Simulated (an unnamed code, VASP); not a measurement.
# C in VASP and in the unnamed code

```
CELL_PARAMETERS angstrom
2.46497 0.00000 0.00000
-1.23249 2.13473 0.00000
0.00000 0.00000 6.74417
ATOMIC_POSITIONS crystal
C 0.00000 0.00000 0.25000
C 0.00000 0.00000 0.75000
C 0.33333 0.66667 0.25000
C 0.66667 0.33333 0.75000
```

Alike in both runs: task relaxation of cell and atoms; functional PBE; k mesh 21 × 21 × 6; occupations gaussian, width 0.1 eV; no spin polarisation.

|  | VASP | unnamed code |
| --- | --- | --- |
| version | VASP 6.6.1 | unnamed code |
| potentials or method | VASP PAW PBE potentials, release 64 (C_h) | scalar-relativistic, plane waves, PAW |
| plane-wave cutoff (eV) | 1300 | 420 |
| valence electrons in the cell | 16 | 16 |

The unnamed code gave:

| Quantity | Value |
| --- | --- |
| gap on the k mesh at the Fermi level, each at its own relaxed structure (eV) | none |
| relaxed volume (Å³/atom) | 11.23 |
| relaxed length of the cell vector where the two differ most in proportion (Å) | 8.529 |

**Question.** What did VASP give for the same quantities?

**Answer.** gap on the k mesh at the Fermi level, each at its own relaxed structure (eV): none; relaxed volume (Å³/atom): 10.84; relaxed length of the cell vector where the two differ most in proportion (Å): 8.235.

A gap of «none» marks a metal or a gap that the smearing closes.

Noted on VASP's run: the volume moved by over 15 %.

Cost of the runs:

- unnamed code: 289 s of wall time on 1 thread of an AMD EPYC (Zen 3), started by `dft run input.yaml --threads 1 --pin off --max-ram 2560MiB --backend cpu --events-out ev --progress --plain --runs-dir out`.

Each time is that of a single run on a host shared with other jobs, which can slow it. The unnamed code's time covers its whole relaxation, of 26 steps. The unnamed code was a development build.
